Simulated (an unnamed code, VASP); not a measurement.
**One calculation of ZrNb2C3, two programs**

```
Zr Nb C
1.0
     4.41200    0.00000    0.00000
     0.00000    4.41200    0.00000
     0.00000    0.00000    5.29375
Zr Nb C
1 2 3
Direct
  0.50000 0.50000 0.00000
  0.00000 0.50000 0.00000
  0.50000 0.00000 0.00000
  0.00000 0.00000 0.23777
  0.00000 0.00000 0.76223
  0.00000 0.00000 0.50000
```

Alike in both runs: task relaxation of cell and atoms; functional PBE; k mesh 4 × 4 × 4; occupations gaussian, width 0.1 eV; no spin polarisation.

```csv
,VASP,unnamed code
version,VASP 6.6.1,unnamed code
potentials or method,"VASP PAW PBE potentials, release 64 (Zr_sv, Nb_sv, C)","scalar-relativistic, plane waves, PAW"
plane-wave cutoff (eV),600,420
valence electrons in the cell,50,50
```

The unnamed code gave:

```
gap on the k mesh at the Fermi level, each at its own relaxed structure (eV)  : none
relaxed volume (Å³/atom)                                                      : 19.21
relaxed length of the cell vector where the two differ most in proportion (Å) : 4.744
```

Which values does VASP return?

gap on the k mesh at the Fermi level, each at its own relaxed structure (eV): none; relaxed volume (Å³/atom): 19.25; relaxed length of the cell vector where the two differ most in proportion (Å): 4.751.

A gap of «none» marks a metal or a gap that the smearing closes.

Run times:

- unnamed code: 44 s of wall time on 1 thread of an Intel Xeon at 2.7 GHz, started by `dft run input.yaml --threads 1 --pin off --max-ram 2560MiB --backend cpu --events-out ev --progress --plain --runs-dir out`.

Each time is that of a single run on a shared host, so it is rough. The unnamed code's time covers its whole relaxation, of 7 steps. The unnamed code was a development build. These times show the scale of the cost.
